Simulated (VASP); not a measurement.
Write the native input for VASP 6.6.1 that does the following.

```
Task                   : single point
Functional             : PBEsol
Potentials or basis    : VASP PAW PBE potentials, release 64 (V_sv, H)
Cutoff                 : 520 eV
k mesh                 : 8 × 12 × 8
Occupations            : gaussian, width 0.1 eV
Spin                   : no spin polarisation
Dipole correction      : no
Further INCAR settings : ALGO = Normal; EDIFF = 1e-07; NBANDS = 36
```

The structure of V2H lies in POSCAR:

```
V2H
1.0
    4.4394853195      0.0000000000      0.0413154256
    0.0000000000      2.9632013825      0.0000000000
   -0.5249987784      0.0000000000      4.1062806960
V H
4 2
Direct
    0.7682945255      0.0000000000      0.7315861057
    0.2317054745      0.0000000000      0.2684138943
    0.2682945255      0.5000000000      0.7315861057
    0.7317054745      0.5000000000      0.2684138943
    0.5000000000      0.0000000000      0.0000000000
    0.0000000000      0.5000000000      0.0000000000
```

This cell differs from its parent crystal: uniaxial strain along c: -6.0 %.

One way to write it, as run:

INCAR

```
SYSTEM = V2H
PREC     = Accurate       ! precision mode
ENCUT    = 520            ! plane-wave cutoff, eV
EDIFF    = 1E-7           ! SCF threshold, eV
ISMEAR   = 0              ! smearing method
SIGMA    = 0.1            ! smearing width, eV
LREAL    = .FALSE.        ! projectors in reciprocal space
LASPH    = .TRUE.         ! aspherical terms in the spheres
NELM     = 100            ! most SCF steps
ALGO     = Normal         ! electronic algorithm
ISIF     = 2              ! what is computed and relaxed
LWAVE    = .FALSE.        ! write WAVECAR
LCHARG   = .FALSE.        ! write CHGCAR
GGA      = PS             ! functional
NBANDS   = 36             ! bands
```

KPOINTS

```
Automatic mesh
0
G
  8 12 8
  0 0 0
```

Potentials or basis: VASP PAW PBE potentials, release 64 (V_sv, H).

The run is started by

```console
$ cat potpaw_PBE.64/V_sv/POTCAR potpaw_PBE.64/H/POTCAR > POTCAR
$ mpirun -np 1 vasp_std > vasp.out
```

Results of the run:

```
Pressure               : 8.1 GPa
Largest force          : 0.012 eV/Å
Band gap on the k mesh : zero (band 27 reaches 11.70 eV, above the bottom of band 28 at 9.40 eV)
```

Caveat: the cell differs from its parent crystal (uniaxial strain along c: -6.0 %); the PAW data sets were made with another functional, which shifts forces and pressure a little.

Run time: 5.8 min on 1 thread of Intel(R) Xeon(R) 6975P-C (Granite Rapids), on a shared host, peak memory 0.43 GiB.
